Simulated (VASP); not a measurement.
NiO, 4 atoms in the cell. It takes space group Fm-3m (No. 225, cubic). Conventional cell: a = 4.199 Å, b = 4.199 Å, c = 4.199 Å, α = 90.00°, β = 90.00°, γ = 90.00°. Ni (site symmetry m-3m) has 6 O at 2.10 Å within 2.8 Å. O (site symmetry m-3m) has 6 Ni at 2.10 Å within 2.8 Å. 

| Item | Value |
| --- | --- |
| Program | VASP 6.6.1 |
| Task | single point |
| Functional | PBE |
| Potentials or basis | VASP PAW PBE potentials, release 64 (Ni, O) |
| Cutoff | 600 eV |
| k mesh | 9 × 5 × 9 |
| Occupations | fermi-dirac, width 0.05 eV |
| Spin | collinear spin, antiferromagnetic start |
| Starting moments | [1.84, -1.89, 0.05, 0.05] μB |
| Hubbard terms | Ni d U = 6.2 eV |
| Dipole correction | no |
| Further INCAR settings | ALGO = Normal; EDIFF = 1e-06; NBANDS = 28; ISYM = 0 |

Potentials or basis: VASP PAW PBE potentials, release 64 (Ni, O).

Run with:

```sh
$ cat potpaw_PBE.64/Ni/POTCAR potpaw_PBE.64/O/POTCAR > POTCAR
$ mpirun -np 1 vasp_std > vasp.out
```

Hardware: 1 thread of Intel Xeon 8259CL, on a shared host.

Problem. How long does it take, and how much memory?

Solution. It took 13 min on 1 thread of Intel Xeon 8259CL, on a shared host, peak memory 0.46 GiB. Counts: scf iterations 18, k points 203.
